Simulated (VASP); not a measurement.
# Te2Mo in VASP: further runs

The runs below take Te2Mo through single point, with PBE.

All numbers are computed with VASP 6.6.1; they aren't measurements. Logs are shortened: lines on timing, memory, paths and dates and some standing lists are left out, and cuts for length are marked.

## Step 1: The cell of the first run

The cell holds a slab with vacuum, 3 atoms: a = 3.647 Å, b = 3.647 Å, c = 17.973 Å, α = 90.00°, β = 90.00°, γ = 120.00°.

## Step 2: Single point, PBE (69.02 Å³/atom)

INCAR reads:

```
SYSTEM = Te2Mo
PREC = Accurate ; ENCUT = 520
EDIFF = 1E-6 ; ISMEAR = 0
SIGMA = 0.05 ; LREAL = .FALSE.
LASPH = .TRUE. ; NELM = 60
ALGO = Normal ; ISIF = 2
LWAVE = .FALSE. ; LCHARG = .FALSE.
GGA = PE ; NBANDS = 20
```

KPOINTS reads:

```
regular mesh
0
G
  12 12 2
  0 0 0
```

POSCAR reads:

```
Te2Mo
1.0
    3.6473661132      0.0000000000      0.0000000000
   -1.8236830566      3.1587117109      0.0000000000
    0.0000000000      0.0000000000     17.9734740398
Te Mo
2 1
Direct
    0.3333333333      0.6666666667      0.8967969900
    0.3333333333      0.6666666667      0.1032030100
    0.0000000000      0.0000000000      0.0000000000
```

Potentials or basis: VASP PAW PBE potentials, release 64 (Te, Mo_sv).

Launch:

```
> cat potpaw_PBE.64/Te/POTCAR potpaw_PBE.64/Mo_sv/POTCAR > POTCAR
> mpirun -np 1 vasp_std > vasp.out
```

OUTCAR:

```text
SYSTEM = Te2Mo
   PREC = Accurate
   ENCUT = 520
   EDIFF = 1E-6
   ISMEAR = 0
   LREAL = .FALSE.
   LASPH = .TRUE.
   NELM = 60
   ISIF = 2
   GGA = PE

 ion  position               nearest neighbor table
   1  0.333  0.667  0.897-   3 2.81   3 2.81   3 2.81
   2  0.333  0.667  0.103-   3 2.81   3 2.81   3 2.81
   3  0.000  0.000  0.000-   1 2.81   2 2.81   1 2.81   2 2.81   1 2.81   2 2.81

  LATTYP: Found a hexagonal cell.
 ALAT       =     3.6473661132
 C/A-ratio  =     4.9277954233

  Lattice vectors:

 A1 = (   3.6473661132,   0.0000000000,   0.0000000000)
 A2 = (  -1.8236830566,   3.1587117109,   0.0000000000)
 A3 = (   0.0000000000,   0.0000000000,  17.9734740398)

Analysis of symmetry for initial positions (statically):
=====================================================================
 Subroutine PRICEL returns:
 Original cell was already a primitive cell.

 Routine SETGRP: Setting up the symmetry group for a
 hexagonal supercell.

 Subroutine GETGRP returns: Found 12 space group operations
 (whereof 12 operations were pure point group operations)
 out of a pool of 24 trial point group operations.

The static configuration has the point symmetry D_3h.

Analysis of symmetry for dynamics (positions and initial velocities):
=====================================================================
 Subroutine PRICEL returns:
 Original cell was already a primitive cell.

 Routine SETGRP: Setting up the symmetry group for a
 hexagonal supercell.

 Subroutine GETGRP returns: Found 12 space group operations
 (whereof 12 operations were pure point group operations)
 out of a pool of 24 trial point group operations.

The dynamic configuration has the point symmetry D_3h.

 Subroutine INISYM returns: Found 12 space group operations
 (whereof 12 operations are pure point group operations),
 and found     1 'primitive' translations

----------------------------------------------------------------------------------------

                                     Primitive cell

  volume of cell :     207.0720

  direct lattice vectors                    reciprocal lattice vectors
     3.647366113  0.000000000  0.000000000     0.274170448  0.158292382  0.000000000
    -1.823683057  3.158711711  0.000000000     0.000000000  0.316584764  0.000000000
     0.000000000  0.000000000 17.973474040     0.000000000  0.000000000  0.055637547

  length of vectors
     3.647366113  3.647366113 17.973474040     0.316584764  0.316584764  0.055637547

  position of ions in fractional coordinates (direct lattice)
     0.333333333  0.666666667  0.896796990
[... 81 lines left out ...]
   LREAL  =      F    real-space projection
   EDIFFG = 0.1E-04   stopping-criterion for IOM
   NSW    =      0    number of steps for IOM
   IBRION =     -1    ionic relax: 0-MD 1-quasi-New 2-CG
   NFREE  =      0    steps in history (QN), initial steepest desc. (CG)
   ISIF   =      2    stress and relaxation
   ISYM   =      2    0-nonsym 1-usesym 2-fastsym
   POTIM  = 0.5000    time-step for ionic-motion
   TEBEG  =    0.0;   TEEND  =   0.0 temperature during run
   PSTRESS=    0.0 pullay stress
   NELECT =      26.0000    total number of electrons
   NUPDOWN=      -1.0000    fix difference up-down
   EMIN   =  10.00;   EMAX   =-10.00  energy-range for DOS
   EFERMI =   0.00;   METHOD = LEGACY
   ISMEAR =     0;   SIGMA  =   0.05  broadening in eV -4-tet -1-fermi 0-gaus
   EFERMI_NEDOS =   21; number of points for ismear=-14 and -15
   IALGO  =     38    algorithm
   IMIX   =      4    mixing-type and parameters
     AMIX     =   0.40;   BMIX     =  1.00
     AMIX_MAG =   1.60;   BMIX_MAG =  1.00
  volume/ion in A,a.u.               =      69.02       465.80
  Fermi-wavevector in a.u.,A,eV,Ry     =   0.819770  1.549141  9.143432  0.672023
  Thomas-Fermi vector in A             =   1.930634
   LORBIT       =      0    0 simple, 1 ext, 2 COOP (PROOUT), +10 PAW based schemes
   GGA     = PE    functional components
   LHFCALC =     F    Hartree Fock is set to
   AEXX    =    0.0000 exact exchange contribution
   IVDW    =     0    specifies the selected vdW correction
   LEPSILON=     F    determine dielectric tensor
   LRPA    =     F    only Hartree local field effects (RPA)
 non-spin polarized calculation
 Gauss-broadening in eV      SIGMA  =   0.05
  energy-cutoff  :      520.00
  volume of cell :      207.07
 maximum number of plane-waves:      5601
 NGX is ok and might be reduce to    28

 number of electron      26.0000002 magnetization

 Free energy of the ion-electron system (eV)
  ---------------------------------------------------
  ext. energy  EPLUGINS =         0.00000000
  ---------------------------------------------------
  free energy    TOTEN  =       -17.90289638 eV

  energy without entropy =      -17.90289638  energy(sigma->0) =      -17.90289638

 E-fermi :   0.1678     XC(G=0):  -4.5716

 val. band max:       -0.1915107667   @ k =   0.3333   0.3333   0.0000
 cond. band min:       0.7660228809   @ k =   0.3333   0.3333   0.0000
 fundamental gap:      0.9575336476
 Fermi energy:         0.1678081083

 k-point     1 :       0.0000    0.0000    0.0000
  band No.  band energies     occupation
      1     -61.0227      2.00000
      2     -35.1153      2.00000
      3     -35.0523      2.00000
      4     -35.0523      2.00000
      5     -12.3507      2.00000
      6     -11.5542      2.00000
[... 541 lines left out ...]
     19       5.4049      0.00000
     20       5.6812      0.00000

 [... further k-points ...]

------------------------ aborting loop because EDIFF is reached ----------------------------------------

  FORCE on cell =-STRESS in cart. coord.  units (eV):
  Direction    XX          YY          ZZ          XY          YZ          ZX
  --------------------------------------------------------------------------------------
  -------------------------------------------------------------------------------------
  Total       -2.8885125     -2.8885125     -3.4727124      0.0000000      0.0000000      0.0000000
  in kB      -22.3492759    -22.3492759    -26.8694029      0.0000000      0.0000000      0.0000000
  external PRESSURE =     -23.8559849 kB  Pullay stress =       0.0000000 kB

 VOLUME and BASIS-vectors are now :
 -----------------------------------------------------------------------------
  energy-cutoff  :      520.00
  volume of cell :      207.07
      direct lattice vectors                 reciprocal lattice vectors
     3.647366113  0.000000000  0.000000000     0.274170448  0.158292382  0.000000000
    -1.823683057  3.158711711  0.000000000     0.000000000  0.316584764  0.000000000
     0.000000000  0.000000000 17.973474040     0.000000000  0.000000000  0.055637547

 POSITION                                       TOTAL-FORCE (eV/Angst)
 -----------------------------------------------------------------------------------
     -0.00000      2.10581     16.11856         0.000000     -0.000000      0.933068
     -0.00000      2.10581      1.85492         0.000000     -0.000000     -0.933068
      0.00000      0.00000      0.00000        -0.000000      0.000000      0.000000
 -----------------------------------------------------------------------------------
    total drift:                                0.000000     -0.000000     -0.000000

  FREE ENERGIE OF THE ION-ELECTRON SYSTEM (eV)
  ---------------------------------------------------
  free  energy   TOTEN  =       -17.9028963840 eV

  energy  without entropy=      -17.9028963840  energy(sigma->0) =      -17.90289638
```

OSZICAR:

```text
N       E                     dE             d eps       ncg     rms          rms(c)
DAV:   1     0.132836957702E+03    0.13284E+03   -0.11223E+04  1992   0.102E+03
DAV:   2    -0.964441814327E+01   -0.14248E+03   -0.13902E+03  2076   0.221E+02
DAV:   3    -0.184739747257E+02   -0.88296E+01   -0.87361E+01  2048   0.454E+01
[... 13 lines left out ...]
DAV:  17    -0.179028359083E+02   -0.35844E-04   -0.48329E-06  1700   0.111E-02    0.307E-03
DAV:  18    -0.179028735334E+02   -0.37625E-04   -0.18867E-06  1552   0.416E-03    0.318E-03
DAV:  19    -0.179028912803E+02   -0.17747E-04   -0.93304E-07  1352   0.232E-03    0.847E-04
DAV:  20    -0.179028956955E+02   -0.44152E-05   -0.17131E-07  1380   0.113E-03    0.478E-04
DAV:  21    -0.179028963840E+02   -0.68846E-06   -0.23153E-08  1044   0.549E-04
   1 F= -.17902896E+02 E0= -.17902896E+02  d E =-.145995E-25
```

stdout:

```text
POSCAR found type information on POSCAR TeMo
 POSCAR found :  2 types and       3 ions
 scaLAPACK will be used
 LDA part: xc-table for (Slater+PW92), standard interpolation
 POSCAR, INCAR and KPOINTS ok, starting setup
 FFT: planning ... GRIDC
 FFT: planning ... GRID_SOFT
 FFT: planning ... GRID
 WAVECAR not read
 entering main loop
```

It took 3.6 min on 1 thread of Oxide Virtual Turin-like, shared host; peak memory 0.37 GiB.

What came out:

| Item | Value |
| --- | --- |
| Free energy | -17.9029 eV |
| Largest force | 0.933 eV/Å |
| Band gap on the k mesh | 0.96 eV |

Forces on the atoms (eV/Å):
```
Te   0.000  0.000  0.933
Te   0.000  0.000 -0.933
Mo   0.000  0.000  0.000
```

Caveat: there is no dipole correction, which matters where the two faces differ; spin-orbit coupling is left out, which moves the levels of the heavy elements.

## Step 3: Single point, PBE (69.02 Å³/atom)

INCAR reads:

```
PREC = Accurate ; ENCUT = 520
EDIFF = 1E-7 ; ISMEAR = 0
SIGMA = 0.05 ; LREAL = F
LASPH = T ; NELM = 60
ALGO = Normal ; ISIF = 2
LWAVE = F ; LCHARG = F
GGA = PE ; NBANDS = 20
```

KPOINTS reads:

```
regular mesh
0
Gamma
  12 12 2
```

POSCAR reads:

```
Te2Mo
1.0
    3.7214014496      0.0000000000      0.0000000000
   -1.8607007248      3.2228281930      0.0000000000
    0.0000000000      0.0000000000     17.2654420253
Te Mo
2 1
Direct
    0.3333333333      0.6666666667      0.8967969900
    0.3333333333      0.6666666667      0.1032030100
    0.0000000000      0.0000000000      0.0000000000
```

Potentials or basis: VASP PAW PBE potentials, release 64 (Te, Mo_sv).

Launch:

```
> cat potpaw_PBE.64/Te/POTCAR potpaw_PBE.64/Mo_sv/POTCAR > POTCAR
> mpirun -np 1 vasp_std > vasp.out
```

Wall time 4.3 min (1 thread of Oxide Virtual Turin-like, shared host); peak memory 0.35 GiB.

Results (log left out):

- Free energy: -17.8723 eV
- Largest force: 0.376 eV/Å
- Band gap on the k mesh: 0.79 eV

Forces on the atoms (eV/Å):
```
Te   0.000  0.000  0.376
Te   0.000  0.000 -0.376
Mo   0.000  0.000  0.000
```

Levels at points of the mesh, in eV from the valence-band top:
```tsv
k point	band 11	band 12	band 13	band 14	band 15	band 16
(0.00, 0.00, 0.00)	-0.96	-0.96	-0.07	2.65	2.65	2.90
(0.50, 0.00, 0.00)	-1.25	-0.58	-0.53	1.14	1.46	3.09
(0.00, 0.00, 0.50)	-0.96	-0.96	-0.07	2.65	2.65	2.90
(0.50, 0.00, 0.50)	-1.25	-0.58	-0.53	1.14	1.46	3.09
```

Caveat: there is no dipole correction, which matters where the two faces differ; spin-orbit coupling is left out, which moves the levels of the heavy elements.
